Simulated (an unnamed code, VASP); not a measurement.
# BAs in VASP and in the unnamed code

INCAR

```
SYSTEM = BAs
AGGAC = 1.0
AGGAX = 1.0
ALDAC = 0.0
ALDAX = 1.0
ALGO = Normal
EDIFF = 1E-7
EDIFFG = -0.01
ENCUT = 560
GGA = B5
GGA_COMPAT = .FALSE.
IBRION = 2
ISIF = 3
ISMEAR = -1
IVDW = 13
LASPH = .TRUE.
LCHARG = .FALSE.
LREAL = .FALSE.
LWAVE = .FALSE.
NELM = 120
NELMIN = 4
NSW = 60
PREC = Accurate
SIGMA = 0.05
VDW_A1 = 0.44488865
VDW_A2 = 4.0933009
VDW_S6 = 1.0
VDW_S8 = 2.34076671
```

File KPOINTS:

```
k-points
0
G
  12 8 6
  0 0 0
```

POSCAR

```
BAs
1.0
    2.1275493300      0.0000000000      0.0000000000
    0.0000000000      3.1740629400      0.0000000000
    0.0000000000      0.0000000000      4.9509801800
B As
1 1
Direct
    0.0000000000      0.5000000000      0.0000000000
    0.5000000000      0.5000000000      0.5000000000
```

The input input.yaml:

```yaml
crystal:
  lattice:
    - [2.12754933, 0.0, 0.0]
    - [0.0, 3.17406294, 0.0]
    - [0.0, 0.0, 4.95098018]
  atoms:
    - { symbol: B, position: [0.0, 0.5, 0.0] }
    - { symbol: As, position: [0.5, 0.5, 0.5] }
hamiltonian:
  xc: blyp
  pseudopotentials: { kind: paw }
  dispersion: d4
kpoints:
  mp_grid: { grid: [12, 8, 6] }
scf:
  occupations: { method: fermi_dirac, width: 0.05 }
output:
  forces: true
  stress: true
  eigenvalues: true
  write_density: true
  write_potential: true
  elf: true
  volumetric_format: npy
relax:
  f_tol: 0.01
  max_steps: 40
  cell: { stress_tol: 0.05 }
```

Alike in both runs: task relaxation of cell and atoms; functional BLYP; dispersion D4; k mesh 12 × 8 × 6; occupations fermi-dirac, width 0.05 eV; no spin polarisation.

|  | VASP | unnamed code |
| --- | --- | --- |
| version | VASP 6.6.1 | unnamed code |
| potentials or method | VASP PAW PBE potentials, release 64 (B, As_d) | unnamed-code PAW |
| plane-wave cutoff (eV) | 560 | 420 |
| valence electrons in the cell | 18 | 18 |

|  | VASP | unnamed code | unnamed code less VASP |
| --- | --- | --- | --- |
| gap on the k mesh at the Fermi level, each at its own relaxed structure (eV) | none | none | - |
| relaxed volume (Å³/atom) | 12.92 | 15.57 | +2.647 |
| relaxed length of the cell vector where the two differ most in proportion (Å) | 3.144 | 3.563 | +0.4193 |

VASP's potentials were made for PBE, not for BLYP. A gap of «none» marks a metal or a gap that the smearing closes. One of these differences is far larger than is usual between the two programs; its cause wasn't traced.

Noted on VASP's run: the volume moved by over 15 %. Noted on the unnamed code's run: the plane-wave basis is chosen anew once the cell has moved, so the energies of steps on either side of that aren't comparable.

Time and hardware:

|  | VASP | unnamed code |
| --- | --- | --- |
| wall time | not given | 75 s |
| run on | 1 core | 2 threads |
| processor | Intel Xeon 6975P-C (Granite Rapids) | Arm Neoverse V2 |
| launch command | `mpirun -np 1 vasp_std > vasp.out` | `dft run input.yaml --threads 2 --pin off --max-ram 5632MiB --backend cpu --events-out ev --progress --plain --runs-dir out` |

Each time is that of a single run on a host shared with other jobs, which can slow it. The unnamed code's time covers its whole relaxation, of 40 steps. The unnamed code was a development build.
